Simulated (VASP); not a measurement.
Wanted: the native input for a VASP 6.6.1 run.

```yaml
Task: single point
Functional: LDA
Potentials_or_basis: VASP PAW LDA potentials, release 64 (Li_sv, Nb_sv, O)
Cutoff: 520 eV
k_mesh: 6 × 6 × 6
Occupations: gaussian, width 0.05 eV
Spin: no spin polarisation
Dipole_correction: no
Further_INCAR_settings: ALGO = Normal; EDIFF = 1e-07; NBANDS = 45
```

The structure of LiNbO3 lies in POSCAR:

```
LiNbO3
1.0
    2.5728411689      1.4854305414      4.4350019762
   -2.5728411689      1.4854305414      4.4350019762
    0.0000000000     -2.9708610829      4.4350019762
Li Nb O
2 2 6
Direct
    0.3567148015      0.3567148015      0.3567148015
    0.6432851985      0.6432851985      0.6432851985
    0.1441166009      0.1441166009      0.1441166009
    0.8558833991      0.8558833991      0.8558833991
    0.5602157306      0.9564037440      0.2200140673
    0.2200140673      0.5602157306      0.9564037440
    0.9564037440      0.2200140673      0.5602157306
    0.4397842694      0.0435962560      0.7799859327
    0.7799859327      0.4397842694      0.0435962560
    0.0435962560      0.7799859327      0.4397842694
```

This cell differs from its parent crystal: strain +0.000 along x and y, -0.040 along z.

One way to write it, as run:

INCAR

```
SYSTEM = LiNbO3
ALGO = Normal
EDIFF = 1E-7
ENCUT = 520
GGA = CA
ISIF = 2
ISMEAR = 0
LASPH = .TRUE.
LCHARG = .TRUE.
LELF = .TRUE.
LREAL = .FALSE.
LVHAR = .TRUE.
LWAVE = .FALSE.
NBANDS = 45
NELM = 100
PREC = Accurate
SIGMA = 0.05
```

KPOINTS

```
k-points
0
G
  6 6 6
  0 0 0
```

Potentials or basis: VASP PAW LDA potentials, release 64 (Li_sv, Nb_sv, O).

The run is started by

```sh
$ cat potpaw_LDA.64/Li_sv/POTCAR potpaw_LDA.64/Nb_sv/POTCAR potpaw_LDA.64/O/POTCAR > POTCAR
$ mpirun -np 1 vasp_std > vasp.out
```

Results of the run:

```
Largest force          : 0.843 eV/Å
Band gap on the k mesh : 4.00 eV, indirect (the least direct gap lies 1.8 meV higher)
```

Caveat: the cell differs from its parent crystal (strain +0.000 along x and y, -0.040 along z).

Wall time 5.9 min on 1 thread of AMD EPYC 7R13 Processor (Zen 3) (shared host), peak memory 0.24 GiB.
